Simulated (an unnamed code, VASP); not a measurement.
# SrTiO3 in VASP and in the unnamed code

Contents of INCAR:

```
PREC = Accurate
ENCUT = 520
EDIFF = 1E-7
ISMEAR = 0
SIGMA = 0.02
LREAL = F
LASPH = T
NELM = 60
ALGO = Normal
ISIF = 2
LWAVE = F
LCHARG = F
GGA = PE
NBANDS = 51
```

File KPOINTS:

```
Automatic mesh
0
Gamma
  8 8 8
```

Contents of POSCAR:

```
SrTiO3
1.0
   -2.7777137591      2.7777137591      3.9464442042
    2.7777137591     -2.7777137591      3.9464442042
    2.7777137591      2.7777137591     -3.9464442042
Sr Ti O
2 2 6
Direct
    0.7500000000      0.2500000000      0.5000000000
    0.2500000000      0.7500000000      0.5000000000
    0.0000000000      0.0000000000      0.0000000000
    0.5000000000      0.5000000000      0.0000000000
    0.2500000000      0.2500000000      0.0000000000
    0.7500000000      0.7500000000      0.0000000000
    0.7281949558      0.2281949558      0.9563899116
    0.2281949558      0.2718050442      0.5000000000
    0.2718050442      0.7718050442      0.0436100884
    0.7718050442      0.7281949558      0.5000000000
```

Input for the unnamed code:

```yaml
crystal:
  lattice:
    - [-2.7777137591, 2.7777137591, 3.9464442042]
    - [2.7777137591, -2.7777137591, 3.9464442042]
    - [2.7777137591, 2.7777137591, -3.9464442042]
  atoms:
    - { symbol: Sr, position: [0.75, 0.25, 0.5] }
    - { symbol: Sr, position: [0.25, 0.75, 0.5] }
    - { symbol: Ti, position: [0.0, 0.0, 0.0] }
    - { symbol: Ti, position: [0.5, 0.5, 0.0] }
    - { symbol: O, position: [0.25, 0.25, 0.0] }
    - { symbol: O, position: [0.75, 0.75, 0.0] }
    - { symbol: O, position: [0.7281949558, 0.2281949558, 0.9563899116] }
    - { symbol: O, position: [0.2281949558, 0.2718050442, 0.5] }
    - { symbol: O, position: [0.2718050442, 0.7718050442, 0.0436100884] }
    - { symbol: O, position: [0.7718050442, 0.7281949558, 0.5] }
basis:
  ecutwfc: 420
kpoints:
  mp_grid: { grid: [8, 8, 8] }
hamiltonian:
  xc: pbe
scf:
  occupations: { method: gaussian, width: 0.02 }
output:
  forces: false
  stress: false
  eigenvalues: true
  eigenstates:
    kpoints:
      - [-0.104167, 0.104167, 0.0]
      - [-0.113008738, 0.113008738, 0.008841738]
      - [-0.095325262, 0.095325262, -0.008841738]
      - [-0.095325262, 0.095325262, 0.008841738]
      - [-0.113008738, 0.113008738, -0.008841738]
      - [-0.091605078, 0.116728922, -0.012561922]
      - [-0.116728922, 0.091605078, 0.012561922]
      - [-0.104167, 0.104167, 0.012504105]
      - [-0.104167, 0.104167, -0.012504105]
      - [-0.101536432, 0.119301673, -0.002630568]
      - [-0.106797568, 0.089032327, 0.002630568]
      - [-0.089032327, 0.106797568, -0.002630568]
      - [-0.119301673, 0.101536432, 0.002630568]
      - [-0.096914371, 0.111419629, 0.00295693]
      - [-0.111419629, 0.096914371, -0.00295693]
      - [0.0, 0.0, 0.0]
      - [-0.008841738, 0.008841738, 0.008841738]
      - [0.008841738, -0.008841738, -0.008841738]
      - [0.008841738, -0.008841738, 0.008841738]
      - [-0.008841738, 0.008841738, -0.008841738]
      - [0.012561922, 0.012561922, -0.012561922]
      - [-0.012561922, -0.012561922, 0.012561922]
      - [0.0, 0.0, 0.012504105]
      - [0.0, 0.0, -0.012504105]
      - [0.002630568, 0.015134673, -0.002630568]
      - [-0.002630568, -0.015134673, 0.002630568]
      - [0.015134673, 0.002630568, -0.002630568]
      - [-0.015134673, -0.002630568, 0.002630568]
      - [0.007252629, 0.007252629, 0.00295693]
      - [-0.007252629, -0.007252629, -0.00295693]
    e_range: [-3.425292, 3.425292]
checkpoint:
  read: start.run
  write: ck
  compress: false
  write_wavefunctions: false
  write_every: 100000
```

Alike in both runs: task single point; functional PBE; k mesh 8 × 8 × 8; occupations gaussian, width 0.02 eV; no spin polarisation.

|  | VASP | unnamed code |
| --- | --- | --- |
| version | VASP 6.6.1 | unnamed code |
| potentials or method | VASP PAW PBE potentials, release 64 (Sr_sv, Ti_sv, O) | scalar-relativistic, plane waves, PAW |
| plane-wave cutoff (eV) | 520 | 420 |
| valence electrons in the cell | 80 | 80 |

```csv
,VASP,unnamed code,unnamed code less VASP
gap on the k mesh at the Fermi level (eV),1.90,1.93,+0.029
least direct gap on the mesh (eV),1.90,1.93,+0.030
```

Run times:

- unnamed code: 14 s of wall time on 2 threads of an Arm Neoverse V2, started by `dft run input.yaml --threads 2 --pin off --max-ram 5120MiB --backend cpu --events-out ev --progress --plain --runs-dir out`.

Each time is that of a single run on a host shared with other jobs, which can slow it. A run may also have computed things that aren't shown. The unnamed code was a development build.
